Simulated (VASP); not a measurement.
Input of a VASP 6.6.1 run:

Contents of POSCAR:

```
W
1.0
    5.0019878165      0.0000000000      0.0000000000
    0.0000000000      5.0019878165      0.0000000000
    0.0000000000      0.0000000000      5.0019878165
W
8
Direct
    0.0000000000      0.0000000000      0.0000000000
    0.5000000000      0.5000000000      0.5000000000
    0.0000000000      0.5000000000      0.2500000000
    0.0000000000      0.5000000000      0.7500000000
    0.2500000000      0.0000000000      0.5000000000
    0.7500000000      0.0000000000      0.5000000000
    0.5000000000      0.7500000000      0.0000000000
    0.5000000000      0.2500000000      0.0000000000
```

INCAR.step1

```
PREC     = Accurate       # precision mode
ENCUT    = 520            # plane-wave cutoff, eV
ISMEAR   = 0              # smearing method
SIGMA    = 0.1            # smearing width, eV
LREAL    = F              # projectors in reciprocal space
LASPH    = T              # aspherical terms in the spheres
NELM     = 100            # most SCF steps
NBANDS   = 66             # bands
GGA      = PE             # functional
ALGO     = Normal         # electronic algorithm
EDIFF    = 1E-4           # SCF threshold, eV
LWAVE    = T              # write WAVECAR
LCHARG   = F              # write CHGCAR
```

Contents of INCAR.step2:

```
PREC     = Accurate       # precision mode
ENCUT    = 520            # plane-wave cutoff, eV
EDIFF    = 1E-7           # SCF threshold, eV
ISMEAR   = 0              # smearing method
SIGMA    = 0.1            # smearing width, eV
LREAL    = F              # projectors in reciprocal space
LASPH    = T              # aspherical terms in the spheres
NELM     = 100            # most SCF steps
ALGO     = Normal         # electronic algorithm
ISIF     = 2              # what is computed and relaxed
LWAVE    = F              # write WAVECAR
LCHARG   = T              # write CHGCAR
METAGGA  = R2SCAN         # meta-GGA
LMIXTAU  = T            
LELF     = T              # ELF
LVHAR    = T            
NBANDS   = 66             # bands
ISTART   = 1
```

The input KPOINTS:

```
Automatic mesh
0
Gamma
  8 8 8
```

Potentials or basis: VASP PAW PBE potentials, release 64 (W_sv).

Launch:

```console
$ cat potpaw_PBE.64/W_sv/POTCAR > POTCAR
$ cp INCAR.step1 INCAR
$ mpirun -np 1 vasp_std > vasp.out
$ cp INCAR.step2 INCAR
$ mpirun -np 1 vasp_std > vasp.out
```

(1) Estimate the band gap on the k mesh.

(2) Estimate the pressure.

Answers

(1) zero (bands 56 and 57 overlap by 0.89 eV).

(2) 11.7 GPa.

Caveat: the cell stands under pressure; the PAW data sets were made with another functional, which shifts forces and pressure a little; spin-orbit coupling is left out, which moves the levels of the heavy elements.

The r2SCAN single point behind this (8 atoms in its input) needed 19 min of wall time on one MPI rank of AMD EPYC (Zen 3). The host was shared, so the time is rough.
